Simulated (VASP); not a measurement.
Here is a VASP 6.6.1 calculation.

File INCAR:

```
PREC = Accurate
ENCUT = 400
EDIFF = 1E-6
ISMEAR = 0
SIGMA = 0.05
LREAL = False
LASPH = True
NELM = 120
ALGO = Normal
ISIF = 2
LWAVE = False
LCHARG = True
LDIPOL = True
IDIPOL = 3
DIPOL = 0.5 0.5 0.421
GGA = PE
IVDW = 12
LELF = True
LVHAR = True
LVACPOTAV = True
NBANDS = 35
GGA_COMPAT = False
NELMDL = -8
```

The input KPOINTS:

```
Automatic mesh
0
Gamma
  9 9 1
```

The input POSCAR:

```
WS2
1.0
    3.1595945778      0.0000000000      0.0000000000
   -1.5797972889      2.7362891701      0.0000000000
    0.0000000000      0.0000000000     23.8037625957
W S
2 4
Direct
    0.0000000000      0.0000000000      0.2552512707
    0.0000000000      0.0000000000      0.5867905080
    0.3333333333      0.6666666667      0.3214567977
    0.3333333333      0.6666666667      0.1890457436
    0.3333333333      0.6666666667      0.6529960351
    0.3333333333      0.6666666667      0.5205849810
```

Potentials or basis: VASP PAW PBE potentials, release 64 (W_sv, S).

Run with:

```sh
$ cat potpaw_PBE.64/W_sv/POTCAR potpaw_PBE.64/S/POTCAR > POTCAR
$ mpirun -np 1 vasp_std > vasp.out
```

Task: What does it give for the dispersion energy per atom?

Result: -0.328 eV.

Task: Estimate the band gap on the k mesh.

Result: 1.92 eV, direct.

Task: Estimate the largest force.

Result: 0.048 eV/Å.

Forces on the atoms (eV/Å):
```
W    0.000  0.000  0.022
W    0.000  0.000 -0.022
S    0.000  0.000  0.048
S    0.000  0.000 -0.002
S    0.000  0.000  0.002
S    0.000  0.000 -0.048
```

Caveat: spin-orbit coupling is left out, which moves the levels of the heavy elements.

Timing: the PBE+D3(BJ) single point behind this (6 atoms in its input) needed 55 s (wall time) on one MPI rank of Intel Xeon Platinum 8559C (Emerald Rapids). The host was shared, so the time is rough.
